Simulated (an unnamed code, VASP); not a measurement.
**YMgAlC6N6: VASP beside the unnamed code**

```xyz
15
Lattice="0.0000 5.6423 5.6423 5.6423 0.0000 5.6423 5.6423 5.6423 0.0000" Properties=species:S:1:pos:R:3 pbc="T T T"
Y     5.6423    5.6423    5.6423
Mg    2.8211    2.8211    2.8211
Al    0.0000    0.0000    0.0000
C     2.0994    5.6423    5.6423
C     5.6423    9.1852    5.6423
C     5.6423    5.6423    9.1852
C     9.1852    5.6423    5.6423
C     5.6423    2.0994    5.6423
C     5.6423    5.6423    2.0994
N     3.2663    5.6423    5.6423
N     5.6423    8.0183    5.6423
N     5.6423    5.6423    8.0183
N     8.0183    5.6423    5.6423
N     5.6423    3.2663    5.6423
N     5.6423    5.6423    3.2663
```

Alike in both runs: functional PBE; k mesh 6 × 6 × 6; occupations gaussian, width 0.02 eV; no spin polarisation.

The unnamed code relaxed the structure, and its values are those at the end. VASP's run is a single point on that final structure, the one shown.

|  | VASP | unnamed code |
| --- | --- | --- |
| version | VASP 6.6.1 | unnamed code |
| potentials or method | VASP PAW PBE potentials, release 64 (Y_sv, Mg, Al, C, N) | scalar-relativistic, plane waves, PAW |
| plane-wave cutoff (eV) | 520 | 420 |
| valence electrons in the cell | 70 | 78 |

```csv
,VASP,unnamed code,unnamed code less VASP
gap on the k mesh at the Fermi level (eV),0.45,0.44,-0.005
least direct gap on the mesh (eV),0.48,0.47,-0.005
pressure (GPa),0.3,0.0,-0.33
rms of the force components (eV/Å),0.218,0.000,-0.2177
```

One of these differences is far larger than is usual between the two programs; its cause wasn't traced. The functional is the same, so the differences come from potentials, cutoffs and numerics. VASP's potentials hold 70 valence electrons a cell and the unnamed code's 78, so a difference there can come from the potentials and not from the codes.

Noted on VASP's run: the standard files for N, O and F lose accuracy on very short bonds.

Run times:

|  | VASP | unnamed code |
| --- | --- | --- |
| wall time | not given | 132 s |
| run on | 1 core | 1 thread |
| processor | virtual AMD Turin | Arm Neoverse V1 |
| launch command | `mpirun -np 1 vasp_std > vasp.out` | `dft run input.yaml --threads 1 --pin off --max-ram 2560MiB --backend cpu --events-out ev --progress --plain --runs-dir out` |

Each run was timed once on a shared host, so it is rough. The unnamed code's time covers its whole relaxation, of 4 steps. The unnamed code was a development build. These times show the scale of the cost.
